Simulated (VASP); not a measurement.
A run of VASP 6.6.1 is set up as follows.

File INCAR:

```
SYSTEM = RaBr2
PREC = Accurate
ENCUT = 520
EDIFF = 1E-7
ISMEAR = 0
SIGMA = 0.05
LREAL = .False.
LASPH = .True.
NELM = 100
ALGO = Normal
ISIF = 2
LWAVE = .False.
LCHARG = .False.
GGA = PS
NBANDS = 19
```

Contents of KPOINTS:

```
regular mesh
0
Gamma
  6 6 6
  0 0 0
```

POSCAR

```
RaBr2
1.0
    2.5329851870      1.4624196796      8.1733337987
   -2.5329851870      1.4624196796      8.1733337987
    0.0000000000     -2.9248393592      8.1733337987
Ra Br
1 2
Direct
    0.0000000000      0.0000000000      0.0000000000
    0.2724972938      0.2724972938      0.2724972938
    0.7275027062      0.7275027062      0.7275027062
```

Potentials or basis: VASP PAW PBE potentials, release 64 (Ra_sv, Br).

Run with:

```bash
$ cat potpaw_PBE.64/Ra_sv/POTCAR potpaw_PBE.64/Br/POTCAR > POTCAR
$ mpirun -np 1 vasp_std > vasp.out
```

(1) Predict the band gap on the k mesh.

(2) Estimate the largest force.

Answers

(1) 4.52 eV (least direct gap 4.60 eV).

(2) 0.005 eV/Å.

Caveat: the PAW data sets were made with another functional, which shifts forces and pressure a little; spin-orbit coupling is left out, which moves the levels of the heavy elements.

Time and hardware: the PBEsol single point behind this (3 atoms in its input) took 4.3 min of wall time on one MPI rank of Intel Xeon 6975P-C (Granite Rapids). The host was shared with other jobs.
